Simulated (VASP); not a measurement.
Input of a VASP 6.6.1 run:

Contents of INCAR:

```
SYSTEM = CsRe2
PREC     = Accurate       ! precision mode
ENCUT    = 560            ! plane-wave cutoff, eV
EDIFF    = 1E-6           ! SCF threshold, eV
ISMEAR   = 0              ! smearing method
SIGMA    = 0.1            ! smearing width, eV
LREAL    = .FALSE.        ! projectors in reciprocal space
LASPH    = .TRUE.         ! aspherical terms in the spheres
NELM     = 120            ! most SCF steps
ALGO     = Normal         ! electronic algorithm
ISIF     = 2              ! what is computed and relaxed
LWAVE    = .FALSE.        ! write WAVECAR
LCHARG   = .FALSE.        ! write CHGCAR
GGA      = PE             ! functional
NBANDS   = 48             ! bands
GGA_COMPAT= .FALSE.
```

File KPOINTS:

```
Automatic mesh
0
G
  10 10 10
  0 0 0
```

Contents of POSCAR:

```
CsRe2
1.0
   -2.5641962410      2.5641962410      6.1409113310
    2.5641962410     -2.5641962410      6.1409113310
    2.5641962410      2.5641962410     -6.1409113310
Cs Re
2 4
Direct
    0.0000000000      0.0000000000      0.0000000000
    0.7500000000      0.2500000000      0.5000000000
    0.4081727937      0.4081727937      0.0000000000
    0.1581727937      0.6581727937      0.5000000000
    0.3418272063      0.8418272063      0.5000000000
    0.5918272063      0.5918272063      0.0000000000
```

Potentials or basis: VASP PAW PBE potentials, release 64 (Cs_sv, Re_sv_GW).

The run is started by

```console
$ cat potpaw_PBE.64/Cs_sv/POTCAR potpaw_PBE.64/Re_sv_GW/POTCAR > POTCAR
$ mpirun -np 1 vasp_std > vasp.out
```

Q: Predict the largest force.

A: 0.007 eV/Å.

Q: What does it give for the pressure?

A: -0.2 GPa.

Q: What does it give for the band gap on the k mesh?

A: Zero (bands 39 and 40 overlap by 1.20 eV).

Forces in eV/Å, atoms in the order of the input:
```
Cs   0.000  0.000  0.000
Cs   0.000  0.000  0.000
Re   0.000  0.000 -0.007
Re   0.000  0.000 -0.007
Re   0.000  0.000  0.007
Re   0.000  0.000  0.007
```

Caveat: spin-orbit coupling is left out, which moves the levels of the heavy elements.

The PBE single point behind this (6 atoms in its input) needed 15 min (wall time) on one MPI rank of AMD EPYC 9R45 (Zen 5). The host was shared with other jobs.
